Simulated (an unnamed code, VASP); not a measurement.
**One calculation of C, two programs**

Contents of INCAR:

```
SYSTEM = C
PREC     = Accurate       ! precision mode
ENCUT    = 520            ! plane-wave cutoff, eV
EDIFF    = 1E-6           ! SCF threshold, eV
ISMEAR   = 0              ! smearing method
SIGMA    = 0.05           ! smearing width, eV
LREAL    = .FALSE.        ! projectors in reciprocal space
LASPH    = .TRUE.         ! aspherical terms in the spheres
NELM     = 80             ! most SCF steps
ALGO     = Normal         ! electronic algorithm
ISIF     = 2              ! what is computed and relaxed
LWAVE    = .FALSE.        ! write WAVECAR
LCHARG   = .FALSE.        ! write CHGCAR
IBRION   = 2              ! ionic algorithm
NSW      = 100            ! ionic steps
EDIFFG   = -0.01          ! ionic threshold
```

KPOINTS

```
regular mesh
0
G
  12 12 12
  0 0 0
```

The input POSCAR:

```
C
1.0
    1.2340257742      0.7073000252      3.2902288568
   -1.2280929087      0.6919798210      3.2913057702
   -0.0103012533     -1.4155018856      3.2942306576
C
2
Direct
    0.1969607982      0.0366801627      0.2321789326
    0.8030392018      0.9633198373      0.7678210674
```

Input for the unnamed code:

```yaml
crystal:
  lattice:
    - [1.2340257742, 0.7073000252, 3.2902288568]
    - [-1.2280929087, 0.691979821, 3.2913057702]
    - [-0.0103012533, -1.4155018856, 3.2942306576]
  atoms:
    - { symbol: C, position: [0.1969607982, 0.0366801627, 0.2321789326] }
    - { symbol: C, position: [0.8030392018, 0.9633198373, 0.7678210674] }
basis:
  ecutwfc: 420
kpoints:
  mp_grid: { grid: [12, 12, 12] }
hamiltonian:
  xc: lda
scf:
  occupations: { method: gaussian, width: 0.05 }
output:
  forces: true
  stress: true
  eigenvalues: true
relax:
  adjacent_minimum: "off"
  f_tol: 0.01
  max_steps: 80
```

Change from the starting cell: all atoms moved at random, sigma 0.4 Å a component, cell strained at random, sigma 0.01; relaxed back.

Alike in both runs: task relaxation of the atoms; functional LDA; k mesh 12 × 12 × 12; occupations gaussian, width 0.05 eV; no spin polarisation.

```csv
,VASP,unnamed code
version,VASP 6.6.1,unnamed code
potentials or method,"VASP PAW LDA potentials, release 64 (C)","scalar-relativistic, plane waves, PAW"
plane-wave cutoff (eV),520,420
valence electrons in the cell,8,8
```

```tsv
	VASP	unnamed code	unnamed code less VASP
gap on the k mesh at the Fermi level, each at its own relaxed structure (eV)	0.62	0.62	-0.005
```

LDA's correlation is that of Perdew and Zunger in VASP and of Perdew and Wang (1992) in the unnamed code. The unnamed code's warnings: stress scf threshold loose.

Time and hardware:

|  | unnamed code | VASP |
| --- | --- | --- |
| wall time | 31 s | not given |
| run on | 2 threads | 1 core |
| processor | Intel Xeon Platinum 8259CL (Skylake/Cascade Lake) | virtual AMD Turin |
| launch command | `dft run input.yaml --threads 2 --pin off --max-ram 5120MiB --backend cpu --events-out ev --progress --plain --runs-dir out` | `mpirun -np 1 vasp_std > vasp.out` |

Each time is that of a single run on a host shared with other jobs, which can slow it. The unnamed code's time covers its whole relaxation, of 5 steps. The unnamed code was a development build. These times show the scale of the cost.
